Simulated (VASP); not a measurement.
# Si16Ge (a cell with a defect) in VASP: a series of runs, part 2 of 2

VASP 6.6.1. Earlier steps stand in the parts before.

### 3 Single point, PBE

File INCAR:

```
SYSTEM = Si16Ge
ALGO = Normal
EDIFF = 1E-7
ENCUT = 520
GGA = PE
ISIF = 2
ISMEAR = 0
LASPH = .TRUE.
LCHARG = .FALSE.
LREAL = Auto
LWAVE = .FALSE.
NBANDS = 53
NELM = 100
PREC = Accurate
SIGMA = 0.02
```

File KPOINTS:

```
k-points
0
G
  2 2 2
  0 0 0
```

File POSCAR:

```
Si16Ge
1.0
    0.0000000000      5.4300000000      5.4300000000
    5.4300000000      0.0000000000      5.4300000000
    5.4300000000      5.4300000000      0.0000000000
Si Ge
16 1
Direct
    0.0028917127     -0.0118069982      0.0060235727
    0.1298448435      0.1202999079      0.1293964088
   -0.0022162063      0.0004324125      0.5001285451
    0.1292373849      0.1209143646      0.6206108656
    0.0064342541      0.5027471455      0.0024769797
    0.1251494475      0.6249960405      0.1247050645
    0.0028957643      0.5062994475      0.4879090239
    0.1298537753      0.6296990792      0.6199942910
    0.5005823204      0.0014830571     -0.0026476980
    0.6204588398      0.1202999079      0.1293964088
    0.5016552486      0.0004324125      0.5001285451
    0.6251476980      0.1249948435      0.6247097606
    0.4883416206      0.5027471455      0.0024769797
    0.6210803867      0.6290673112      0.1287719153
    0.5005899632      0.4976332413      0.5011868324
    0.6204528545      0.6296990792      0.6199942910
    0.8751768877      0.3749895948      0.8746566298
```

Potentials or basis: VASP PAW PBE potentials, release 64 (Si, Ge_d).

The run is started by

```bash
cat potpaw_PBE.64/Si/POTCAR potpaw_PBE.64/Ge_d/POTCAR > POTCAR
mpirun -np 1 vasp_std > vasp.out
```

OUTCAR:

```text
SYSTEM = Si16Ge
   EDIFF = 1E-7
   ENCUT = 520
   GGA = PE
   ISIF = 2
   ISMEAR = 0
   LASPH = .TRUE.
   LREAL = Auto
   NELM = 100
   PREC = Accurate

 ion  position               nearest neighbor table
   1  0.003  0.988  0.006-   6 2.28  10 2.40   2 2.40   4 2.42  17 2.43
   2  0.130  0.120  0.129-   3 2.33   9 2.33   1 2.40   5 2.40  17 2.77
   3  0.998  0.000  0.500-   2 2.33   8 2.33   4 2.34  12 2.34
   4  0.129  0.121  0.621-  11 2.34   3 2.34   7 2.42   1 2.42  17 2.76
   5  0.006  0.503  0.002-   6 2.28   2 2.40   8 2.40  14 2.42  17 2.43
   6  0.125  0.625  0.125-  13 2.28   5 2.28   1 2.28   7 2.28
   7  0.003  0.506  0.488-   6 2.28   8 2.40  16 2.40   4 2.42  17 2.42
   8  0.130  0.630  0.620-   3 2.33  15 2.33   7 2.40   5 2.40  17 2.77
   9  0.501  0.001  0.997-   2 2.33  10 2.33  14 2.34  12 2.34
  10  0.620  0.120  0.129-  11 2.33   9 2.33   1 2.40  13 2.40  17 2.77
  11  0.502  0.000  0.500-  10 2.33  16 2.33   4 2.34  12 2.34
  12  0.625  0.125  0.625-   3 2.34  11 2.34  15 2.34   9 2.34
  13  0.488  0.503  0.002-   6 2.28  10 2.40  16 2.40  14 2.42  17 2.43
  14  0.621  0.629  0.129-  15 2.34   9 2.34  13 2.42   5 2.42  17 2.76
[... 209 lines left out ...]
      1     -18.2676      2.00000
      2     -18.2671      2.00000
      3     -18.2671      2.00000
      4     -18.2537      2.00000
      5     -18.2533      2.00000
      6      -6.5238      2.00000
[... 313 lines left out ...]
     50      10.3357      0.00000
     51      10.3359      0.00000
 [bands above 51 left out]

------------------------ aborting loop because EDIFF is reached ----------------------------------------

  FORCE on cell =-STRESS in cart. coord.  units (eV):
  Direction    XX          YY          ZZ          XY          YZ          ZX
  --------------------------------------------------------------------------------------
  -------------------------------------------------------------------------------------
  Total       12.6767081     13.6212741     13.6212741     -0.0010906      0.0012058      0.0010906
  in kB       63.4289597     68.1551738     68.1551738     -0.0054568      0.0060331      0.0054569
  external PRESSURE =      66.5797691 kB  Pullay stress =       0.0000000 kB

 VOLUME and BASIS-vectors are now :
 -----------------------------------------------------------------------------
  energy-cutoff  :      520.00
  volume of cell :      320.21
      direct lattice vectors                 reciprocal lattice vectors
     0.000000000  5.430000000  5.430000000    -0.092081031  0.092081031  0.092081031
     5.430000000  0.000000000  5.430000000     0.092081031 -0.092081031  0.092081031
     5.430000000  5.430000000  0.000000000     0.092081031  0.092081031 -0.092081031

 POSITION                                       TOTAL-FORCE (eV/Angst)
 -----------------------------------------------------------------------------------
      5.39860      0.04841      5.38159        -0.005496     -0.005844      0.005844
      1.35585      1.40768      1.35829         0.000433      0.006188      0.000226
      2.71805      8.13366      5.42031         0.021023      0.014094      0.013990
      4.02648      4.07168      1.35832         0.015123     -0.000121      0.000121
      2.74337      0.04839      2.76485         0.002674     -0.006599     -0.005653
      4.07088      1.35671      4.07329         0.001667      0.000738     -0.000738
[... 9 lines left out ...]
      6.78584      6.73563      6.78832         0.000323     -0.005348     -0.000900
      6.78558      9.50160      6.78840         0.002003      0.000648     -0.000648
 -----------------------------------------------------------------------------------
    total drift:                                0.002542      0.001987     -0.001985

  FREE ENERGIE OF THE ION-ELECTRON SYSTEM (eV)
  ---------------------------------------------------
  free  energy   TOTEN  =       -86.6924445816 eV

  energy  without entropy=      -86.6921442086  energy(sigma->0) =      -86.69229440
```

OSZICAR:

```text
N       E                     dE             d eps       ncg     rms          rms(c)
DAV:   1     0.403831010314E+03    0.40383E+03   -0.30387E+04   791   0.161E+03
DAV:   2    -0.223724592915E+02   -0.42620E+03   -0.39403E+03   700   0.406E+02
DAV:   3    -0.849762194370E+02   -0.62604E+02   -0.60330E+02   791   0.101E+02
DAV:   4    -0.881564086790E+02   -0.31802E+01   -0.31459E+01   800   0.270E+01
DAV:   5    -0.882625771104E+02   -0.10617E+00   -0.10596E+00   800   0.487E+00    0.144E+01
DAV:   6    -0.871570135960E+02    0.11056E+01   -0.67404E-01   776   0.283E+00    0.873E+00
DAV:   7    -0.866858709030E+02    0.47114E+00   -0.11568E+00   752   0.354E+00    0.616E-01
DAV:   8    -0.866901922758E+02   -0.43214E-02   -0.71980E-02   840   0.134E+00    0.357E-01
DAV:   9    -0.866916612582E+02   -0.14690E-02   -0.80012E-03   763   0.428E-01    0.182E-01
DAV:  10    -0.866921764003E+02   -0.51514E-03   -0.70561E-04   920   0.193E-01    0.100E-01
DAV:  11    -0.866924370109E+02   -0.26061E-03   -0.35492E-04   718   0.712E-02    0.174E-02
DAV:  12    -0.866924403066E+02   -0.32957E-05   -0.23257E-05   904   0.362E-02    0.136E-02
DAV:  13    -0.866924445956E+02   -0.42890E-05   -0.10234E-05   731   0.118E-02    0.643E-03
DAV:  14    -0.866924445816E+02    0.14011E-07   -0.36449E-07   760   0.270E-03
   1 F= -.86692445E+02 E0= -.86692294E+02  d E =-.300373E-03
```

stdout:

```text
POSCAR found type information on POSCAR SiGe
 POSCAR found :  2 types and      17 ions
 scaLAPACK will be used
 LDA part: xc-table for (Slater+PW92), standard interpolation
 POSCAR, INCAR and KPOINTS ok, starting setup
 FFT: planning ... GRIDC
 FFT: planning ... GRID_SOFT
 FFT: planning ... GRID
 WAVECAR not read
 entering main loop
```

It took 1.9 min on 1 thread of Intel Xeon 6975P-C (Granite Rapids), shared host; peak memory 0.49 GiB.

What came out:

* Free energy: -86.6924 eV
* Pressure: 6.7 GPa
* Largest force: 0.029 eV/Å
* Band gap on the k mesh: zero (bands 39 and 40 overlap by 0.34 eV)

Forces in eV/Å, atoms in the order of the input:
```
Si  -0.005 -0.006  0.006
Si   0.000  0.006  0.000
Si   0.021  0.014  0.014
Si   0.015  0.000  0.000
Si   0.003 -0.007 -0.006
Si   0.002  0.001 -0.001
Si  -0.006  0.004 -0.004
Si   0.000  0.001  0.005
Si  -0.021  0.014 -0.014
Si   0.000  0.000 -0.006
Si   0.021 -0.014 -0.014
Si   0.001  0.001 -0.001
Si   0.003  0.006  0.007
Si  -0.016  0.000  0.000
Si  -0.021 -0.014  0.014
Si   0.000 -0.005 -0.001
Ge   0.002  0.001 -0.001
```

Stress tensor (GPa, compression positive):
```
6.34 0.00 0.00
0.00 6.82 0.00
0.00 0.00 6.82
```

Caveat: the k points lie up to 0.50 Å⁻¹ apart.

### 4 Single point, PBE

File INCAR:

```
SYSTEM = Si16Ge
  PREC = Accurate
  ENCUT = 520
  EDIFF = 1E-6
  ISMEAR = 0
  SIGMA = 0.02
  LREAL = Auto
  LASPH = .TRUE.
  NELM = 60
  ALGO = Normal
  ISIF = 2
  LWAVE = .FALSE.
  LCHARG = .FALSE.
  GGA = PE
  NBANDS = 53
```

File KPOINTS:

```
Automatic mesh
0
G
  2 2 2
  0 0 0
```

File POSCAR:

```
Si16Ge
1.0
    0.0000000000      5.4300000000      5.4300000000
    5.4300000000      0.0000000000      5.4300000000
    5.4300000000      5.4300000000      0.0000000000
Si Ge
16 1
Direct
   -0.0002651238      0.0004723681     -0.0004523995
    0.1237051938      0.1251779394      0.1235460157
    0.0048798570      0.0056138829      0.4943986005
    0.1244351254      0.1244403285      0.6268719067
    0.0027918429      0.4974098448      0.0026102839
    0.1237343582      0.6277975086      0.1235122351
    0.0049904383      0.4952207415      0.4942906590
    0.1365386073      0.6231136070      0.6172003635
    0.4944810478      0.0057180899      0.0048010214
    0.6270596907      0.1244742023      0.1242439892
    0.4966704402      0.0035387169      0.4964784292
    0.6223823567      0.1372535275      0.6224558440
    0.4945878087      0.4953291098      0.0046966883
    0.6173842941      0.6233720057      0.1363533063
    0.4997451962      0.5004595610      0.4995586432
    0.6226400803      0.6181319142      0.6221991480
    0.7497465061      0.7504624418      0.7495603155
```

The run is started by

```bash
cat potpaw_PBE.64/Si/POTCAR potpaw_PBE.64/Ge_d/POTCAR > POTCAR
mpirun -np 1 vasp_std > vasp.out
```

Run time: 2.5 min. Hardware: 1 thread of Intel Xeon 6975P-C (Granite Rapids), shared host; peak memory 0.49 GiB.

The run converged. Its results:

```yaml
Free_energy: -86.6930 eV
Pressure: 6.7 GPa
Largest_force: 0.006 eV/Å
Band_gap_on_the_k_mesh: zero (bands 39 and 40 overlap by 0.34 eV)
```

Forces in eV/Å, atoms in the order of the input:
```
Si   0.000  0.002 -0.001
Si   0.003  0.000  0.001
Si   0.000  0.000  0.001
Si  -0.004 -0.002  0.004
Si   0.000  0.001  0.001
Si  -0.002  0.000 -0.002
Si   0.000  0.000  0.000
Si   0.002  0.003 -0.001
Si   0.001  0.000  0.000
Si   0.004 -0.002 -0.003
Si   0.000 -0.001  0.000
Si  -0.002 -0.003 -0.001
Si   0.000  0.000  0.000
Si  -0.002  0.003  0.001
Si   0.000  0.002 -0.001
Si   0.002 -0.002  0.002
Ge   0.000 -0.001  0.000
```

Stress tensor (GPa, compression positive):
```
6.82 0.00 0.00
0.00 6.37 0.00
0.00 0.00 6.80
```

Levels at points of the mesh, in eV from the Fermi level:
```csv
k point,band 35,band 36,band 37,band 38,band 39,band 40,band 41,band 42,band 43,band 44
"(0.00, 0.00, 0.00)",-1.76,-0.85,-0.80,-0.80,-0.28,-0.28,-0.24,-0.03,0.04,0.40
"(0.50, 0.00, 0.00)",-1.54,-1.54,-1.50,-1.48,-0.34,0.49,0.52,0.85,0.86,1.22
"(0.00, 0.50, 0.00)",-1.54,-1.54,-1.49,-1.48,-0.34,0.49,0.52,0.85,0.86,1.22
"(0.00, 0.00, 0.50)",-1.54,-1.54,-1.50,-1.48,-0.34,0.49,0.52,0.85,0.86,1.22
"(0.50, 0.50, 0.50)",-1.54,-1.54,-1.49,-1.48,-0.34,0.49,0.52,0.85,0.86,1.22
"(0.50, 0.50, 0.00)",-2.11,-2.10,-1.91,-1.32,0.04,0.78,1.00,1.03,1.07,1.89
"(0.00, 0.50, 0.50)",-2.11,-2.10,-1.91,-1.31,0.04,0.78,1.00,1.03,1.07,1.89
"(0.50, 0.00, 0.50)",-2.08,-2.08,-1.95,-1.35,0.06,0.78,1.01,1.01,1.05,1.92
```

Caveat: the k points lie up to 0.50 Å⁻¹ apart.

### 5 Single point, PBE

File INCAR:

```
PREC = Accurate
ENCUT = 520
EDIFF = 1E-6
ISMEAR = 0
SIGMA = 0.02
LREAL = Auto
LASPH = True
NELM = 80
ALGO = Normal
ISIF = 2
LWAVE = False
LCHARG = False
GGA = PE
NBANDS = 53
```

File KPOINTS:

```
Automatic mesh
0
Gamma
  2 2 2
```

File POSCAR:

```
Si16Ge
1.0
    0.0000000000      5.4300000000      5.4300000000
    5.4300000000      0.0000000000      5.4300000000
    5.4300000000      5.4300000000      0.0000000000
Si Ge
16 1
Direct
   -0.0002651013      0.0004722836     -0.0004523941
    0.1237051565      0.1251779006      0.1235460405
    0.0048798343      0.0056139042      0.4943986188
    0.1244351750      0.1244403315      0.6268718232
    0.0027918969      0.4974097606      0.0026103131
    0.1237343462      0.6277975138      0.1235122468
    0.0049904236      0.4952208103      0.4942906077
    0.1365386740      0.6231136280      0.6172003683
    0.4944810313      0.0057180479      0.0048011050
    0.6270596685      0.1244742173      0.1242440147
    0.4966704420      0.0035387661      0.4964783610
    0.6223823204      0.1372535912      0.6224558011
    0.4945878453      0.4953290976      0.0046966851
    0.6173843462      0.6233720074      0.1363532228
    0.4997452118      0.5004595764      0.4995586556
    0.6226400552      0.6181319521      0.6221991713
    0.7497465009      0.7504625230      0.7495603131
```

The run is started by

```bash
cat potpaw_PBE.64/Si/POTCAR potpaw_PBE.64/Ge_d/POTCAR > POTCAR
mpirun -np 1 vasp_std > vasp.out
```

It took 3.4 min on 1 thread of Intel Xeon 6975P-C (Granite Rapids), shared host; peak memory 0.49 GiB.

The run converged. Its results:

| Item | Value |
| --- | --- |
| Free energy | -86.6930 eV |
| Pressure | 6.7 GPa |
| Largest force | 0.006 eV/Å |
| Band gap on the k mesh | zero (bands 39 and 40 overlap by 0.34 eV) |

Forces in eV/Å, atoms in the order of the input:
```
Si   0.000  0.002 -0.001
Si   0.003  0.000  0.001
Si   0.000  0.000  0.001
Si  -0.004 -0.002  0.004
Si   0.000  0.001  0.001
Si  -0.002  0.000 -0.002
Si   0.000  0.000  0.000
Si   0.002  0.003 -0.001
Si   0.001  0.000  0.000
Si   0.004 -0.002 -0.003
Si   0.000 -0.001  0.000
Si  -0.002 -0.003 -0.001
Si   0.000  0.000  0.000
Si  -0.002  0.003  0.001
Si   0.000  0.002 -0.001
Si   0.002 -0.002  0.002
Ge   0.000 -0.001  0.000
```

Stress tensor (GPa, compression positive):
```
6.82 0.00 0.00
0.00 6.37 0.00
0.00 0.00 6.80
```

Levels at points of the mesh, in eV from the Fermi level:
```
           k point  band 37  band 38  band 39  band 40  band 41  band 42
(0.00, 0.00, 0.00)    -0.80    -0.80    -0.28    -0.28    -0.24    -0.03
(0.50, 0.00, 0.00)    -1.50    -1.48    -0.34     0.49     0.52     0.85
(0.00, 0.50, 0.00)    -1.49    -1.48    -0.34     0.49     0.52     0.85
(0.00, 0.00, 0.50)    -1.50    -1.48    -0.34     0.49     0.52     0.85
(0.50, 0.50, 0.50)    -1.49    -1.48    -0.34     0.49     0.52     0.85
(0.50, 0.50, 0.00)    -1.91    -1.32     0.04     0.78     1.00     1.03
(0.00, 0.50, 0.50)    -1.91    -1.31     0.04     0.78     1.00     1.03
(0.50, 0.00, 0.50)    -1.95    -1.35     0.06     0.78     1.01     1.01
```

Caveat: the k points lie up to 0.50 Å⁻¹ apart.
